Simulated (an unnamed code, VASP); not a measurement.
One calculation of GaSb, two programs

The input POSCAR:

```
GaSb
1.0
    0.0000000000      3.1578551619      3.1578551619
    3.1578551619      0.0000000000      3.1578551619
    3.1578551619      3.1578551619      0.0000000000
Ga Sb
1 1
Direct
    0.0000000000      0.0000000000      0.0000000000
    0.2500000000      0.2500000000      0.2500000000
```

File INCAR.step1:

```
SYSTEM = GaSb
ALGO = Normal
EDIFF = 1E-5
ENCUT = 520
GGA = PE
ISIF = 2
ISMEAR = -1
LASPH = .True.
LCHARG = .False.
LREAL = .False.
LWAVE = .True.
NBANDS = 16
NELM = 60
PREC = Accurate
SIGMA = 0.02
```

Contents of INCAR.step2:

```
SYSTEM = GaSb
ALGO = Normal
EDIFF = 1E-6
ENCUT = 520
GGA = PE
HFSCREEN = 0.2079
ISIF = 2
ISMEAR = -1
ISTART = 1
LASPH = .True.
LCHARG = .False.
LHFCALC = .True.
LREAL = .False.
LWAVE = .False.
NBANDS = 16
NELM = 60
PREC = Accurate
PRECFOCK = Normal
SIGMA = 0.02
```

KPOINTS

```
k-points
0
Gamma
  6 6 6
  0 0 0
```

Input for the unnamed code:

```yaml
crystal:
  lattice:
    - [0.0, 3.1578551619, 3.1578551619]
    - [3.1578551619, 0.0, 3.1578551619]
    - [3.1578551619, 3.1578551619, 0.0]
  atoms:
    - { symbol: Ga, position: [0.0, 0.0, 0.0] }
    - { symbol: Sb, position: [0.25, 0.25, 0.25] }
kpoints:
  mp_grid: { grid: [6, 6, 6] }
  band_path:
    path:
      - [0.0, 0.0, 0.0]
      - [-0.5, -0.5, 0.0]
      - [-0.375, -0.375, 0.25]
      - [-0.375, 0.0, 0.375]
      - [0.0, 0.0, 0.5]
      - [-0.5, -0.25, 0.25]
    npoints: 1
hamiltonian:
  xc: hse06
scf:
  occupations: { method: fermi_dirac, width: 0.02 }
  n_extra_bands: 4
output:
  forces: true
  stress: true
  eigenvalues: true
```

Change from the starting cell: hydrostatic strain +3.0%.

Alike in both runs: task single point; functional HSE06; k mesh 6 × 6 × 6; occupations fermi-dirac, width 0.02 eV; no spin polarisation.

|  | VASP | unnamed code |
| --- | --- | --- |
| version | VASP 6.6.1 | unnamed code |
| potentials or method | VASP PAW PBE potentials, release 64 (Ga_d, Sb) | plane waves, PAW |
| plane-wave cutoff (eV) | 520 | 420 |
| valence electrons in the cell | 18 | 28 |

The unnamed code gave:

| Item | Value |
| --- | --- |
| pressure (GPa) | -3.7 |

Task: Estimate VASP's values.

Result: Pressure (GPa): -4.1.

With one functional, cell and mesh, what is left measures potentials, basis and numerics. VASP's potentials hold 18 valence electrons a cell and the unnamed code's 28, so a difference there can come from the potentials and not from the codes. The unnamed code's warnings: stress exchange threshold loose, stress scf threshold loose.

Spin-orbit coupling is off throughout.

Cost of the runs:

- unnamed code: 45 s of wall time on 1 NVIDIA H100 GPU, with 2 threads of an AMD EPYC 7R13 (Zen 3).

Each time is that of a single run on a host shared with other jobs, which can slow it. A run may also have computed things that aren't shown. The unnamed code was a development build.
